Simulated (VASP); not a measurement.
**P: single point with PBEsol+D3(BJ)**

Crystal: P.

```
P
1.0
     2.33128    0.00000    0.00000
     0.00000    2.33128    0.00000
     0.00000    0.00000    2.33128
P
1
Cartesian
  0.0000 0.0000 0.0000
```

This isn't the form of P at room conditions, which is orthorhombic.

```
Program                : VASP 6.6.1
Task                   : single point
Functional             : PBEsol
Dispersion             : D3(BJ)
Potentials or basis    : VASP PAW PBE potentials, release 64 (P)
Cutoff                 : 500 eV
k mesh                 : 18 × 18 × 18
Occupations            : gaussian, width 0.1 eV
Spin                   : no spin polarisation
Dipole correction      : no
Further INCAR settings : ALGO = Normal; EDIFF = 1e-06; NBANDS = 8
```

The pressure is 12.6 GPa, the band gap on the k mesh is zero (an odd number of electrons rules out a gap without spin polarisation) and the dispersion energy per atom is -0.449 eV.

Levels at points of the mesh, in eV from the Fermi level:
| k point | band 1 | band 2 | band 3 | band 4 | band 5 | band 6 | band 7 | band 8 |
| --- | --- | --- | --- | --- | --- | --- | --- | --- |
| (0.00, 0.00, 0.00) | -17.94 | 5.88 | 5.88 | 5.88 | 6.71 | 6.71 | 15.90 | 26.53 |
| (0.50, 0.00, 0.00) | -12.84 | -9.90 | 9.35 | 9.35 | 9.63 | 15.04 | 15.04 | 17.83 |
| (0.50, 0.50, 0.00) | -7.22 | -5.91 | -5.91 | 0.05 | 12.61 | 17.96 | 17.96 | 19.12 |
| (0.50, 0.50, 0.50) | -2.24 | -2.24 | -2.24 | 0.19 | 4.22 | 4.22 | 4.22 | 10.78 |

It took 27 s on 1 thread of Intel Xeon 8481C (shared host), peak memory 0.13 GiB.

Caveat: the cell stands under pressure; the PAW data sets were made with another functional, which shifts forces and pressure a little; an odd number of electrons without spin polarisation forces a metal; a magnetic or distorted state may lie lower.
